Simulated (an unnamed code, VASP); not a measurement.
Two plane-wave programs on ZnO

INCAR

```
SYSTEM = ZnO
  ALGO = Normal
  EDIFF = 1E-6
  ENCUT = 1340
  GGA = RE
  GGA_COMPAT = .FALSE.
  ISIF = 2
  ISMEAR = -1
  LASPH = .TRUE.
  LCHARG = .TRUE.
  LELF = .TRUE.
  LREAL = .FALSE.
  LVHAR = .TRUE.
  LWAVE = .FALSE.
  NBANDS = 26
  NELM = 120
  PREC = Accurate
  SIGMA = 0.05
```

The input KPOINTS:

```
k-points
0
G
  9 9 5
  0 0 0
```

File POSCAR:

```
ZnO
1.0
    3.2053930491      0.0000000000      0.0000000000
   -1.6026965246      2.7759518096      0.0000000000
    0.0000000000      0.0000000000      5.1353529565
Zn O
2 2
Direct
    0.6666666667      0.3333333333      0.0000000000
    0.3333333333      0.6666666667      0.5000000000
    0.3333333333      0.6666666667      0.8790100000
    0.6666666667      0.3333333333      0.3790100000
```

input.yaml

```yaml
crystal:
  lattice:
    - [3.2053930491, 0.0, 0.0]
    - [-1.6026965246, 2.7759518096, 0.0]
    - [0.0, 0.0, 5.1353529565]
  atoms:
    - { symbol: Zn, position: [0.6666666667, 0.3333333333, 0.0] }
    - { symbol: Zn, position: [0.3333333333, 0.6666666667, 0.5] }
    - { symbol: O, position: [0.3333333333, 0.6666666667, 0.87901] }
    - { symbol: O, position: [0.6666666667, 0.3333333333, 0.37901] }
hamiltonian:
  xc: revpbe
  pseudopotentials: { kind: paw }
kpoints:
  mp_grid: { grid: [9, 9, 5] }
scf:
  occupations: { method: fermi_dirac, width: 0.05 }
output:
  forces: true
  stress: true
  eigenvalues: true
  write_density: true
  write_potential: true
  elf: true
  volumetric_format: npy
```

Alike in both runs: task single point; functional revPBE; k mesh 9 × 9 × 5; occupations fermi-dirac, width 0.05 eV; no spin polarisation.

|  | VASP | unnamed code |
| --- | --- | --- |
| version | VASP 6.6.1 | unnamed code |
| potentials or method | VASP PAW PBE potentials, release 64 (Zn, O_h) | unnamed-code PAW |
| plane-wave cutoff (eV) | 1340 | 420 |
| valence electrons in the cell | 36 | 36 |

```tsv
	VASP	unnamed code	unnamed code less VASP
gap on the k mesh at the Fermi level (eV)	0.91	0.93	+0.018
least direct gap on the mesh (eV)	0.91	0.93	+0.018
pressure (GPa)	16.3	15.1	-1.15
traceless stress, the component that is largest in VASP (GPa)	1.30	1.26	-0.035
rms of the force components (eV/Å)	0.054	0.052	-0.0022
```

VASP's potentials were made for PBE, not for revPBE. Atom by atom the forces differ by 0.002 eV/Å (rms over components).

Noted on the unnamed code's run: odd divisions of the mesh miss points on the zone boundary, where band edges often lie, so the gap on the mesh can be too wide.

Cost of the runs:

|  | VASP | unnamed code |
| --- | --- | --- |
| wall time | not given | 9.4 s |
| run on | 1 core | 2 threads |
| processor | Intel Xeon Platinum 8259CL (Skylake/Cascade Lake) | Intel Xeon at 2.5 GHz (Skylake/Cascade Lake) |
| launch command | `mpirun -np 1 vasp_std > vasp.out` | `dft run input.yaml --threads 2 --pin off --max-ram 5120MiB --backend cpu --events-out ev --progress --plain --runs-dir out` |

Each time is that of a single run on a shared host, so it is rough. A run may also have computed things that aren't shown. The unnamed code was a development build.
